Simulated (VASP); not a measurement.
The system is CsCl.

```
CELL_PARAMETERS angstrom
0.00000 3.90564 3.90564
3.90564 0.00000 3.90564
3.90564 3.90564 0.00000
ATOMIC_POSITIONS crystal
Cs 0.00000 0.00000 0.00000
Cl 0.25000 0.25000 0.25000
```

Base run:

| Item | Value |
| --- | --- |
| Program | VASP 6.6.1 |
| Functional | HSE06 |
| Potentials or basis | VASP PAW PBE potentials, release 64 (Cs_sv, Cl) |
| Cutoff | 400 eV |
| k mesh | 4 × 4 × 4 |
| Occupations | gaussian, width 0.01 eV |
| Spin | no spin polarisation |

Its results: band gap on the k mesh 5.51 eV (least direct gap 5.75 eV); pressure -0.1 GPa.

Question: The run is repeated on the same cell with these changes: functional from HSE06 to PBE; cutoff from 400 eV to 500 eV. What comes out?

Answer: Band gap on the k mesh 4.33 eV (least direct gap 4.56 eV); pressure 0.0 GPa.

Caveats: the structure was generated, so it needn't be the stable form of CsCl; spin-orbit coupling is left out, which moves the levels of the heavy elements; the PAW data sets were made with another functional, which shifts forces and pressure a little (at least some runs).

A k mesh can miss the band edges.

Wall time of the runs with 2 atoms in the input: PBE single point, 30 s; HSE06 single point, 15 min. They ran on one MPI rank of Intel Xeon 8259CL. Launch command: `mpirun -np 1 vasp_std > vasp.out`. Each time covers all that its run computed. The hosts were shared with other jobs.
